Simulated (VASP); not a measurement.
# Hf4Te (I4/m) in VASP: a series of runs

The runs below take Hf4Te through single point, with PBE.

All numbers are computed with VASP 6.6.1; they aren't measurements. Logs are shortened: lines on timing, memory, paths and dates and some standing lists are left out, and cuts for length are marked.

## Step 1: The cell of the first run

Symmetry: I4/m, No. 87, tetragonal system. Conventional cell: a = 7.460 Å, b = 7.460 Å, c = 4.026 Å, α = 90.00°, β = 90.00°, γ = 90.00°. Hf (site symmetry m) has 11 Hf at 3.05 to 4.03 Å and 3 Te at 3.13 to 3.32 Å within 4.1 Å. Within 4.1 Å of Te (site symmetry 4/m) lie 12 Hf at 3.13 to 3.32 Å and 2 Te at 4.03 Å.

## Step 2: Single point, PBE

INCAR

```
PREC = Accurate
ENCUT = 500
EDIFF = 1E-6
ISMEAR = 0
SIGMA = 0.2
LREAL = F
LASPH = T
NELM = 120
ALGO = Normal
ISIF = 2
LWAVE = F
LCHARG = F
GGA = PE
NBANDS = 31
GGA_COMPAT = F
```

KPOINTS

```
regular mesh
0
Gamma
  4 4 4
```

POSCAR

```
Hf4Te
1.0
   -3.7297812829      3.7297812829      2.0128125473
    3.7297812829     -3.7297812829      2.0128125473
    3.7297812829      3.7297812829     -2.0128125473
Hf Te
4 1
Direct
    0.5983913514      0.1933248292      0.7917161807
    0.1933248292      0.4016086486      0.5949334778
    0.4016086486      0.8066751708      0.2082838193
    0.8066751708      0.5983913514      0.4050665222
    0.0000000000      0.0000000000      0.0000000000
```

Potentials or basis: VASP PAW PBE potentials, release 64 (Hf_pv, Te).

Launch:

```sh
$ cat potpaw_PBE.64/Hf_pv/POTCAR potpaw_PBE.64/Te/POTCAR > POTCAR
$ mpirun -np 1 vasp_std > vasp.out
```

OUTCAR:

```text
PREC = Accurate
   ENCUT = 500
   EDIFF = 1E-6
   ISMEAR = 0
   LREAL = F
   LASPH = T
   NELM = 120
   ISIF = 2
   GGA = PE

 ion  position               nearest neighbor table
   1  0.598  0.193  0.792-   2 3.05   4 3.05   2 3.05   4 3.05   5 3.13   5 3.13   3 3.14   3 3.14
                             3 3.24   5 3.32   4 3.40   2 3.40
   2  0.193  0.402  0.595-   1 3.05   3 3.05   1 3.05   3 3.05   5 3.13   5 3.13   4 3.14   4 3.14
                             4 3.24   5 3.32   3 3.40   1 3.40
   3  0.402  0.807  0.208-   4 3.05   2 3.05   4 3.05   2 3.05   5 3.13   5 3.13   1 3.14   1 3.14
                             1 3.24   5 3.32   2 3.40   4 3.40
   4  0.807  0.598  0.405-   3 3.05   1 3.05   3 3.05   1 3.05   5 3.13   5 3.13   2 3.14   2 3.14
                             2 3.24   5 3.32   1 3.40   3 3.40
   5  0.000  0.000  0.000-   1 3.13   3 3.13   1 3.13   3 3.13   4 3.13   2 3.13   4 3.13   2 3.13
                             1 3.32   3 3.32   4 3.32   2 3.32

  LATTYP: Found a body centered tetragonal cell.
 ALAT       =     7.4595625658
 C/A-ratio  =     0.5396596729

  Lattice vectors:

 A1 = (  -3.7297812829,   3.7297812829,   2.0128125473)
 A2 = (   3.7297812829,  -3.7297812829,   2.0128125473)
 A3 = (   3.7297812829,   3.7297812829,  -2.0128125473)

Analysis of symmetry for initial positions (statically):
=====================================================================
 Subroutine PRICEL returns:
 Original cell was already a primitive cell.

 Routine SETGRP: Setting up the symmetry group for a
 body centered tetragonal supercell.

 Subroutine GETGRP returns: Found  8 space group operations
 (whereof  8 operations were pure point group operations)
 out of a pool of 16 trial point group operations.

The static configuration has the point symmetry C_4h.

Analysis of symmetry for dynamics (positions and initial velocities):
=====================================================================
 Subroutine PRICEL returns:
 Original cell was already a primitive cell.

 Routine SETGRP: Setting up the symmetry group for a
 body centered tetragonal supercell.

 Subroutine GETGRP returns: Found  8 space group operations
 (whereof  8 operations were pure point group operations)
 out of a pool of 16 trial point group operations.

The dynamic configuration has the point symmetry C_4h.

 Subroutine INISYM returns: Found  8 space group operations
 (whereof  8 operations are pure point group operations),
 and found     1 'primitive' translations

----------------------------------------------------------------------------------------

                                     Primitive cell

  volume of cell :     112.0031

  direct lattice vectors                    reciprocal lattice vectors
    -3.729781283  3.729781283  2.012812547     0.000000000  0.134056118  0.248408626
     3.729781283 -3.729781283  2.012812547     0.134056118  0.000000000  0.248408626
     3.729781283  3.729781283 -2.012812547     0.134056118  0.134056118  0.000000000

  length of vectors
     5.645702010  5.645702010  5.645702010     0.282272720  0.282272720  0.189583980

  position of ions in fractional coordinates (direct lattice)
     0.598391351  0.193324829  0.791716181
     0.193324829  0.401608649  0.594933478
     0.401608649  0.806675171  0.208283819
     0.806675171  0.598391351  0.405066522
     0.000000000  0.000000000  0.000000000

  ion indices of the primitive-cell ions
   primitive index   ion index
                 1           1
                 2           2
                 3           3
                 4           4
                 5           5

----------------------------------------------------------------------------------------

 KPOINTS: regular mesh

Automatic generation of k-mesh.
 Grid dimensions read from file:
 generate k-points for:    4    4    4

 Generating k-lattice:

  Cartesian coordinates                     Fractional coordinates (reciprocal lattice)
     0.000000000  0.033514030  0.062102157     0.250000000  0.000000000  0.000000000
     0.033514030  0.000000000  0.062102157     0.000000000  0.250000000  0.000000000
     0.033514030  0.033514030  0.000000000     0.000000000  0.000000000  0.250000000

  Length of vectors
     0.070568180  0.070568180  0.047395995

  Shift w.r.t. Gamma in fractional coordinates (k-lattice)
     0.000000000  0.000000000  0.000000000

 Subroutine IBZKPT returns following result:
 ===========================================

 Found     14 irreducible k-points:

 Following reciprocal coordinates:
            Coordinates               Weight
  0.000000  0.000000  0.000000      1.000000
  0.250000  0.000000 -0.000000      8.000000
  0.500000  0.000000 -0.000000      4.000000
  0.250000  0.250000 -0.000000      8.000000
  0.500000  0.250000 -0.000000      8.000000
 -0.250000  0.500000 -0.000000      8.000000
 -0.250000  0.250000  0.000000      4.000000
  0.500000  0.500000 -0.000000      2.000000
  0.250000  0.250000  0.250000      2.000000
 -0.250000  0.250000  0.250000      4.000000
  0.500000  0.500000  0.250000      4.000000
 -0.250000  0.500000  0.250000      8.000000
 -0.250000 -0.250000  0.250000      2.000000
  0.500000  0.500000  0.500000      1.000000
   k-points           NKPTS =     14   k-points in BZ     NKDIM =     14   number of bands    NBANDS=     31
   number of dos      NEDOS =    301   number of ions     NIONS =      5
   total plane-waves  NPLWV =  74088
   dimension x,y,z NGX =    42 NGY =   42 NGZ =   42
   dimension x,y,z NGXF=    84 NGYF=   84 NGZF=   84
   ions per type =               4   1
   NGX,Y,Z   is equivalent  to a cutoff of  12.37, 12.37, 12.37 a.u.
   NGXF,Y,Z  is equivalent  to a cutoff of  24.74, 24.74, 24.74 a.u.
 SYSTEM =  unknown system
   PREC   = accura    normal or accurate (medium, high low for compatibility)
   ISTART =      0    job   : 0-new  1-cont  2-samecut
   ICHARG =      2    charge: 1-file 2-atom 10-const
   ISPIN  =      1    spin polarized calculation?
   LNONCOLLINEAR =      F non collinear calculations
   LSORBIT =      F    spin-orbit coupling
   LASPH  =      T    aspherical Exc in radial PAW
   ENCUT  =  500.0 eV  36.75 Ry    6.06 a.u.  10.29 10.29 10.29*2*pi/ulx,y,z
   NELM   =    120;   NELMIN=  2; NELMDL= -5     # of ELM steps
   EDIFF  = 0.1E-05   stopping-criterion for ELM
   LREAL  =      F    real-space projection
   EDIFFG = 0.1E-04   stopping-criterion for IOM
   NSW    =      0    number of steps for IOM
   IBRION =     -1    ionic relax: 0-MD 1-quasi-New 2-CG
   NFREE  =      0    steps in history (QN), initial steepest desc. (CG)
   ISIF   =      2    stress and relaxation
   ISYM   =      2    0-nonsym 1-usesym 2-fastsym
   POTIM  = 0.5000    time-step for ionic-motion
   TEBEG  =    0.0;   TEEND  =   0.0 temperature during run
   PSTRESS=    0.0 pullay stress
   NELECT =      46.0000    total number of electrons
   NUPDOWN=      -1.0000    fix difference up-down
   EMIN   =  10.00;   EMAX   =-10.00  energy-range for DOS
   EFERMI =   0.00;   METHOD = LEGACY
   ISMEAR =     0;   SIGMA  =   0.20  broadening in eV -4-tet -1-fermi 0-gaus
   EFERMI_NEDOS =   21; number of points for ismear=-14 and -15
   IALGO  =     38    algorithm
   IMIX   =      4    mixing-type and parameters
     AMIX     =   0.40;   BMIX     =  1.00
     AMIX_MAG =   1.60;   BMIX_MAG =  1.00
  volume/ion in A,a.u.               =      22.40       151.17
  Fermi-wavevector in a.u.,A,eV,Ry     =   1.216888  2.299586 20.147744  1.480817
  Thomas-Fermi vector in A             =   2.352227
   LORBIT       =      0    0 simple, 1 ext, 2 COOP (PROOUT), +10 PAW based schemes
   GGA     = PE    functional components
   LHFCALC =     F    Hartree Fock is set to
   AEXX    =    0.0000 exact exchange contribution
   IVDW    =     0    specifies the selected vdW correction
   LEPSILON=     F    determine dielectric tensor
   LRPA    =     F    only Hartree local field effects (RPA)
 non-spin polarized calculation
 Gauss-broadening in eV      SIGMA  =   0.20
  energy-cutoff  :      500.00
  volume of cell :      112.00
 maximum number of plane-waves:      2891
 NGX is ok and might be reduce to    42
   NGX = 21   NGY = 21   NGZ = 21

 number of electron      46.0000000 magnetization

 Free energy of the ion-electron system (eV)
  ---------------------------------------------------
  ext. energy  EPLUGINS =         0.00000000
  ---------------------------------------------------
  free energy    TOTEN  =       -43.61211572 eV

  energy without entropy =      -43.53200733  energy(sigma->0) =      -43.57206153

 E-fermi :   6.2961     XC(G=0): -11.2462

 val. band max:        6.2717243484   @ k =   0.5000   0.2500  -0.0000
 cond. band min:       6.3760858948   @ k =   0.2500   0.2500  -0.0000
 fundamental gap:      0.1043615464
 Fermi energy:         6.2960685730

 k-point     1 :       0.0000    0.0000    0.0000
  band No.  band energies     occupation
      1     -24.5195      2.00000
      2     -24.4945      2.00000
      3     -24.4101      2.00000
      4     -24.4101      2.00000
      5     -24.3327      2.00000
      6     -24.2612      2.00000
[... 23 lines left out ...]
     30       8.4428      0.00000
     31       8.6703      0.00000

 k-point     2 :       0.2500    0.0000   -0.0000
  band No.  band energies     occupation
      1     -24.5387      2.00000
      2     -24.4917      2.00000
      3     -24.4842      2.00000
      4     -24.4499      2.00000
      5     -24.4175      2.00000
      6     -24.1792      2.00000
[... 23 lines left out ...]
     30       9.0508      0.00000
     31       9.3609      0.00000

 k-point     3 :       0.5000    0.0000   -0.0000
  band No.  band energies     occupation
      1     -24.5978      2.00000
      2     -24.5351      2.00000
      3     -24.5020      2.00000
      4     -24.4328      2.00000
      5     -24.3098      2.00000
      6     -24.2938      2.00000
[... 363 lines left out ...]
     30       8.9535      0.00000
     31       9.4423      0.00000

 k-point    14 :       0.5000    0.5000    0.5000
  band No.  band energies     occupation
      1     -24.5377      2.00000
      2     -24.5069      2.00000
      3     -24.4264      2.00000
      4     -24.3555      2.00000
      5     -24.3555      2.00000
      6     -24.1159      2.00000
[... 23 lines left out ...]
     30       9.3276      0.00000
     31       9.9263      0.00000

------------------------ aborting loop because EDIFF is reached ----------------------------------------

  FORCE on cell =-STRESS in cart. coord.  units (eV):
  Direction    XX          YY          ZZ          XY          YZ          ZX
  --------------------------------------------------------------------------------------
  -------------------------------------------------------------------------------------
  Total       -0.2824478     -0.2824478     -0.5989713      0.0000003      0.0000000      0.0000000
  in kB       -4.0403483     -4.0403483     -8.5681405      0.0000036      0.0000000      0.0000000
  external PRESSURE =      -5.5496123 kB  Pullay stress =       0.0000000 kB

 VOLUME and BASIS-vectors are now :
 -----------------------------------------------------------------------------
  energy-cutoff  :      500.00
  volume of cell :      112.00
      direct lattice vectors                 reciprocal lattice vectors
    -3.729781283  3.729781283  2.012812547     0.000000000  0.134056118  0.248408626
     3.729781283 -3.729781283  2.012812547     0.134056118  0.000000000  0.248408626
     3.729781283  3.729781283 -2.012812547     0.134056118  0.134056118  0.000000000

 POSITION                                       TOTAL-FORCE (eV/Angst)
 -----------------------------------------------------------------------------------
      1.44212      4.46374     -0.00000        -0.048143      0.004847      0.000000
      2.99582      1.44212      0.00000        -0.004847     -0.048143      0.000000
      2.28766     -0.73396      2.01281         0.048143     -0.004847     -0.000000
      0.73396      2.28766      2.01281         0.004847      0.048143     -0.000000
      0.00000      0.00000      0.00000         0.000000      0.000000      0.000000
 -----------------------------------------------------------------------------------
    total drift:                               -0.000000     -0.000000      0.000000

  FREE ENERGIE OF THE ION-ELECTRON SYSTEM (eV)
  ---------------------------------------------------
  free  energy   TOTEN  =       -43.6121157223 eV

  energy  without entropy=      -43.5320073310  energy(sigma->0) =      -43.57206153
```

Run time: 2.2 min. Hardware: 1 thread of Intel Xeon (Emerald Rapids), shared host; peak memory 0.26 GiB.

Results:

| Item | Value |
| --- | --- |
| Free energy | -43.6121 eV |
| Pressure | -0.6 GPa |
| Largest force | 0.048 eV/Å |
| Band gap on the k mesh | zero (bands 23 and 24 overlap by 0.25 eV) |

Forces in eV/Å, atoms in the order of the input:
```
Hf  -0.048  0.005  0.000
Hf  -0.005 -0.048  0.000
Hf   0.048 -0.005  0.000
Hf   0.005  0.048  0.000
Te   0.000  0.000  0.000
```

Stress tensor (GPa, compression positive):
```
-0.40  0.00  0.00
 0.00 -0.40  0.00
 0.00  0.00 -0.86
```

Levels at points of the mesh, in eV from the Fermi level:
```
           k point  band 20  band 21  band 22  band 23  band 24  band 25  band 26  band 27
(0.00, 0.00, 0.00)    -1.52    -0.37    -0.03     0.08     0.33     0.33     1.11     1.77
(0.50, 0.00, 0.00)    -1.05    -0.49    -0.34    -0.24     0.49     0.50     0.89     1.72
(0.50, 0.50, 0.00)    -1.39    -1.22    -0.88     0.13     0.46     0.62     0.96     1.75
(0.50, 0.50, 0.50)    -1.13    -1.13    -0.82    -0.09     0.34     0.34     0.89     1.79
```

Caveat: the k points lie up to 0.44 Å⁻¹ apart; spin-orbit coupling is left out, which moves the levels of the heavy elements.

## Step 3: Single point, PBE

INCAR

```
SYSTEM = Hf4Te
  PREC = Accurate
  ENCUT = 500
  EDIFF = 1E-6
  ISMEAR = 0
  SIGMA = 0.2
  LREAL = .FALSE.
  LASPH = .TRUE.
  NELM = 120
  ALGO = Normal
  ISIF = 2
  LWAVE = .FALSE.
  LCHARG = .TRUE.
  GGA = PE
  LELF = .TRUE.
  LVHAR = .TRUE.
  NBANDS = 31
  GGA_COMPAT = .FALSE.
```

KPOINTS

```
Automatic mesh
0
G
  4 4 4
  0 0 0
```

POSCAR

```
Hf4Te
1.0
   -3.7386534429      3.7386534429      2.0070829930
    3.7386534429     -3.7386534429      2.0070829930
    3.7386534429      3.7386534429     -2.0070829930
Hf Te
4 1
Direct
    0.5995071431      0.8069766096      0.4064837527
    0.8069766096      0.4004928569      0.2074694665
    0.1930233904      0.5995071431      0.7925305335
    0.4004928569      0.1930233904      0.5935162473
    0.0000000000      0.0000000000      0.0000000000
```

Potentials or basis: VASP PAW PBE potentials, release 64 (Hf_pv, Te).

Launch:

```sh
$ cat potpaw_PBE.64/Hf_pv/POTCAR potpaw_PBE.64/Te/POTCAR > POTCAR
$ mpirun -np 1 vasp_std > vasp.out
```

It took 43 s on 1 thread of Intel Xeon 8481C, shared host; peak memory 0.27 GiB.

The run converged. Its results:

| Item | Value |
| --- | --- |
| Free energy | -43.6113 eV |
| Pressure | -0.8 GPa |
| Largest force | 0.083 eV/Å |
| Band gap on the k mesh | zero (bands 23 and 24 overlap by 0.28 eV) |

Forces in eV/Å, atoms in the order of the input:
```
Hf   0.051 -0.065  0.000
Hf   0.065  0.051  0.000
Hf  -0.065 -0.051  0.000
Hf  -0.051  0.065  0.000
Te   0.000  0.000  0.000
```

Levels at points of the mesh, in eV from the Fermi level:
```tsv
k point	band 19	band 20	band 21	band 22	band 23	band 24	band 25	band 26	band 27	band 28
(0.00, 0.00, 0.00)	-1.54	-1.54	-0.33	0.02	0.10	0.34	0.34	1.11	1.78	1.78
(0.50, 0.00, 0.00)	-2.00	-1.05	-0.49	-0.35	-0.25	0.47	0.50	0.86	1.70	2.23
(0.50, 0.50, 0.00)	-1.79	-1.37	-1.24	-0.85	0.14	0.48	0.63	0.95	1.75	1.94
(0.50, 0.50, 0.50)	-2.06	-1.14	-1.14	-0.78	-0.09	0.35	0.35	0.91	1.73	2.05
```

Caveat: the k points lie up to 0.44 Å⁻¹ apart; spin-orbit coupling is left out, which moves the levels of the heavy elements.

The gap in the log of VASP goes by the Fermi energy; the results here count the filled bands.